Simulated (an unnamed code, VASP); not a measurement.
**Two plane-wave programs on ZnSn2N2**

```xyz
10
Lattice="6.7484 0.0000 0.0000 0.0000 6.7484 0.0000 0.0000 0.0000 5.5134" Properties=species:S:1:pos:R:3 pbc="T T T"
Zn    0.0000    3.3742    0.0000
Zn    3.3742    0.0000    2.7567
Sn    5.1315    0.0000    0.0000
Sn    1.6169    0.0000    0.0000
Sn    0.0000    5.1315    2.7567
Sn    0.0000    1.6169    2.7567
N     5.2416    0.0000    2.7567
N     1.5067    0.0000    2.7567
N     0.0000    5.2416    0.0000
N     0.0000    1.5067    0.0000
```

Alike in both runs: functional PBE; k mesh 4 × 4 × 4; occupations gaussian, width 0.1 eV; no spin polarisation.

The unnamed code relaxed the structure, and its values are those at the end. VASP's run is a single point on that final structure, the one shown.

|  | VASP | unnamed code |
| --- | --- | --- |
| version | VASP 6.6.1 | unnamed code |
| potentials or method | VASP PAW PBE potentials, release 64 (Zn, Sn_d, N) | scalar-relativistic, plane waves, PAW |
| plane-wave cutoff (eV) | 600 | 420 |
| valence electrons in the cell | 100 | 100 |

The unnamed code gave:

* gap on the k mesh at the Fermi level (eV): none
* pressure (GPa): 0.0
* rms of the force components (eV/Å): 0.007

Q: Which values does VASP return?

A: gap on the k mesh at the Fermi level (eV): none; pressure (GPa): 0.2; rms of the force components (eV/Å): 0.034.

A gap of «none» marks a metal or a gap that the smearing closes. With one functional, cell and mesh, what is left measures potentials, basis and numerics.

How long it took:

|  | unnamed code | VASP |
| --- | --- | --- |
| wall time | 55 s | not given |
| run on | 1 thread | 1 core |
| processor | Intel Xeon 6975P-C (Granite Rapids) | Intel Xeon 8259CL |
| launch command | `dft run input.yaml --threads 1 --pin off --max-ram 2560MiB --backend cpu --events-out ev --progress --plain --runs-dir out` | `mpirun -np 1 vasp_std > vasp.out` |

Each time is that of a single run on a host shared with other jobs, which can slow it. The unnamed code's time covers its whole relaxation, of 6 steps. The unnamed code was a development build. These times show the scale of the cost.
